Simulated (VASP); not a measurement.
A run of VASP 6.6.1 is set up as follows.

Contents of INCAR:

```
PREC = Accurate ; ENCUT = 500
EDIFF = 1E-8 ; ISMEAR = -1
SIGMA = 0.05 ; LREAL = False
LASPH = True ; NELM = 120
ALGO = Normal ; ISIF = 3
LWAVE = False ; LCHARG = True
GGA = PS ; IBRION = 6
NFREE = 2 ; POTIM = 0.015
NSW = 1 ; GGA_COMPAT = False
```

The input KPOINTS:

```
Automatic mesh
0
Gamma
  10 10 10
```

POSCAR

```
Pd
1.0
    0.0000000000      1.9465000000      1.9465000000
    1.9465000000      0.0000000000      1.9465000000
    1.9465000000      1.9465000000      0.0000000000
Pd
1
Direct
    0.0000000000      0.0000000000      0.0000000000
```

Potentials or basis: VASP PAW PBE potentials, release 64 (Pd).

The run is started by

```console
$ cat potpaw_PBE.64/Pd/POTCAR > POTCAR
$ mpirun -np 1 vasp_std > vasp.out
```

(1) What does it give for the elastic constants C11, C12, C44?

(2) Estimate the Voigt bulk modulus.

Results:

(1) 230, 167, 80 GPa.

(2) 188 GPa.

Pressure term: the cell is under a tension of 3.0 GPa (a pressure of −3.0 GPa), the mean of the first three numbers on OUTCAR's first "in kB" line. By the convention of its IBRION = 6 tables, VASP leaves the pressure out of the nine constants of the upper-left block (C11, C12, …, C33). The slopes of stress against strain, which give the moduli and decide stability, include it. So 3.0 GPa was taken from those nine, and the others, such as C44, are unchanged. That makes C11 230 GPa in place of 233, and the Voigt bulk modulus 188 GPa in place of 191.

Caveat: the cell is under stress, which shifts elastic constants; the PAW data sets were made with another functional, which shifts forces and pressure a little.

Time and hardware: the PBEsol elastic-constant run behind this took 4.1 min (wall time) on one MPI rank of Intel Xeon 8259CL. The host was shared with other jobs.
